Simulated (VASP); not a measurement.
Crystal: HfO2.

```
CELL_PARAMETERS angstrom
3.59325 0.00000 0.00000
0.00000 3.59325 0.00000
0.00000 0.00000 5.22307
ATOMIC_POSITIONS crystal
Hf 0.00000 0.00000 0.00000
Hf 0.50000 0.50000 0.50000
O 0.00000 0.50000 0.19721
O 0.50000 0.00000 0.30279
O 0.50000 0.00000 0.80279
O 0.00000 0.50000 0.69721
```

```yaml
Program: VASP 6.6.1
Task: relaxation of cell and atoms
Functional: LDA
Potentials_or_basis: VASP PAW LDA potentials, release 64 (Hf_pv, O)
Cutoff: 840 eV
k_mesh: 8 × 8 × 6
Occupations: gaussian, width 0.03 eV
Spin: no spin polarisation
```

At the start: pressure -14.3 GPa; volume 11.24 Å³/atom.

Question: Where does the relaxation end?

Answer: Over 26 steps the energy falls by 31.7 meV/atom and the volume is 10.51 Å³/atom (-6.5 %); space group P4_2/nmc (No. 137, to 0.1 Å) before and after.

Step by step:
```tsv
step	energy change (eV)	largest force (eV/Å)	pressure (GPa)	volume (Å³)
1	0.0000	0.1610	-14.27	67.44
2	0.3412	0.8559	31.40	58.13
3	-0.1744	0.1638	-0.54	63.83
4	-0.1745	0.1726	-0.19	63.74
5	-0.1744	0.1799	0.14	63.67
6	-0.1805	0.1596	0.21	63.53
7	-0.1860	0.1150	0.43	63.21
8	-0.1900	0.0595	-0.23	63.26
9	-0.1916	0.0065	-0.85	63.31
10	-0.1921	0.0104	0.48	62.99
11	-0.1923	0.0090	0.03	63.10
12	-0.1923	0.0091	0.00	63.10
13	-0.1923	0.0087	0.02	63.10
14	-0.1923	0.0073	0.06	63.07
15	-0.1923	0.0045	-0.03	63.09
16	-0.1923	0.0029	-0.06	63.09
17	-0.1923	0.0011	-0.02	63.08
18	-0.1904	0.0010	-0.07	63.08
19	-0.1904	0.0040	0.08	63.04
20	-0.1904	0.0023	0.00	63.07
21	-0.1904	0.0022	-0.01	63.07
22	-0.1904	0.0019	-0.01	63.06
23	-0.1904	0.0021	-0.01	63.06
24	-0.1904	0.0023	0.02	63.06
25	-0.1904	0.0023	0.02	63.06
26	-0.1904	0.0019	0.02	63.06
```

Final structure:
```
Hf O
1.0
     3.52521    0.00000    0.00000
     0.00000    3.52521    0.00000
     0.00000    0.00000    5.07419
Hf O
2 4
Direct
  0.00000 0.00000 0.00000
  0.50000 0.50000 0.50000
  0.00000 0.50000 0.20574
  0.50000 0.00000 0.29426
  0.50000 0.00000 0.79426
  0.00000 0.50000 0.70574
```

The LDA cell relaxation behind this (6 atoms in its input) took 23 min (wall time) on 2 MPI ranks of Intel Xeon 6975P-C (Granite Rapids). Command: `mpirun -np 2 vasp_std > vasp.out`. The host was shared with other jobs.
